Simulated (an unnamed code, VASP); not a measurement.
**Two plane-wave programs on TiOsC4N4**

INCAR

```
PREC = Accurate
ENCUT = 600
EDIFF = 1E-7
ISMEAR = 0
SIGMA = 0.1
LREAL = F
LASPH = T
NELM = 60
ALGO = Normal
ISIF = 3
LWAVE = F
LCHARG = F
GGA = PE
IBRION = 2
NSW = 100
EDIFFG = -0.01
```

Contents of KPOINTS:

```
Automatic mesh
0
Gamma
  6 6 6
```

Contents of POSCAR:

```
TiOsC4N4
1.0
    5.8188469490      0.0000000000      0.0000000000
    0.0000000000      5.8188469490      0.0000000000
    0.0000000000      0.0000000000      5.8188469490
Ti Os C N
1 1 4 4
Direct
    0.5000000000      0.5000000000      0.5000000000
    0.0000000000      0.0000000000      0.0000000000
    0.1894864156      0.1894864156      0.1894864156
    0.1894864156      0.8105135844      0.8105135844
    0.8105135844      0.1894864156      0.8105135844
    0.8105135844      0.8105135844      0.1894864156
    0.3090777133      0.3090777133      0.3090777133
    0.3090777133      0.6909222867      0.6909222867
    0.6909222867      0.3090777133      0.6909222867
    0.6909222867      0.6909222867      0.3090777133
```

Input for the unnamed code:

```yaml
crystal:
  lattice:
    - [5.818846949, 0.0, 0.0]
    - [0.0, 5.818846949, 0.0]
    - [0.0, 0.0, 5.818846949]
  atoms:
    - { symbol: Ti, position: [0.5, 0.5, 0.5] }
    - { symbol: Os, position: [0.0, 0.0, 0.0] }
    - { symbol: C, position: [0.1894864156, 0.1894864156, 0.1894864156] }
    - { symbol: C, position: [0.1894864156, 0.8105135844, 0.8105135844] }
    - { symbol: C, position: [0.8105135844, 0.1894864156, 0.8105135844] }
    - { symbol: C, position: [0.8105135844, 0.8105135844, 0.1894864156] }
    - { symbol: "N", position: [0.3090777133, 0.3090777133, 0.3090777133] }
    - { symbol: "N", position: [0.3090777133, 0.6909222867, 0.6909222867] }
    - { symbol: "N", position: [0.6909222867, 0.3090777133, 0.6909222867] }
    - { symbol: "N", position: [0.6909222867, 0.6909222867, 0.3090777133] }
basis:
  ecutwfc: 420
kpoints:
  mp_grid: { grid: [6, 6, 6] }
hamiltonian:
  xc: pbe
scf:
  occupations: { method: gaussian, width: 0.1 }
output:
  forces: true
  stress: true
  eigenvalues: true
  write_density: true
  write_potential: true
  elf: true
  volumetric_format: npy
relax:
  adjacent_minimum: "off"
  f_tol: 0.01
  max_steps: 80
  cell: { stress_tol: 0.05 }
```

Alike in both runs: task relaxation of cell and atoms; functional PBE; k mesh 6 × 6 × 6; occupations gaussian, width 0.1 eV; no spin polarisation.

|  | VASP | unnamed code |
| --- | --- | --- |
| version | VASP 6.6.1 | unnamed code |
| potentials or method | VASP PAW PBE potentials, release 64 (Ti_sv, Os, C, N) | scalar-relativistic, plane waves, PAW |
| plane-wave cutoff (eV) | 600 | 420 |
| valence electrons in the cell | 56 | 64 |

```csv
,VASP,unnamed code,unnamed code less VASP
"gap on the k mesh at the Fermi level, each at its own relaxed structure (eV)",none,none,-
relaxed volume (Å³/atom),19.74,19.68,-0.062
relaxed length of the cell vector where the two differ most in proportion (Å),5.823,5.817,-0.0061
```

A gap of «none» marks a metal or a gap that the smearing closes. VASP's potentials hold 56 valence electrons a cell and the unnamed code's 64, so a difference there can come from the potentials and not from the codes.

Spin-orbit coupling is off throughout. Noted on VASP's run: the standard files for N, O and F lose accuracy on very short bonds.

Time and hardware:

|  | unnamed code | VASP |
| --- | --- | --- |
| wall time | 25 s | not given |
| run on | 1 thread | 1 core |
| processor | Intel Xeon 6975P-C (Granite Rapids) | AMD EPYC 9R45 (Zen 5) |
| launch command | `dft run input.yaml --threads 1 --pin off --max-ram 2560MiB --backend cpu --events-out ev --progress --plain --runs-dir out` | `mpirun -np 1 vasp_std > vasp.out` |

Each time is that of a single run on a shared host, so it is rough. The unnamed code's time covers its whole relaxation, of 3 steps. The unnamed code was a development build. These times show the scale of the cost.
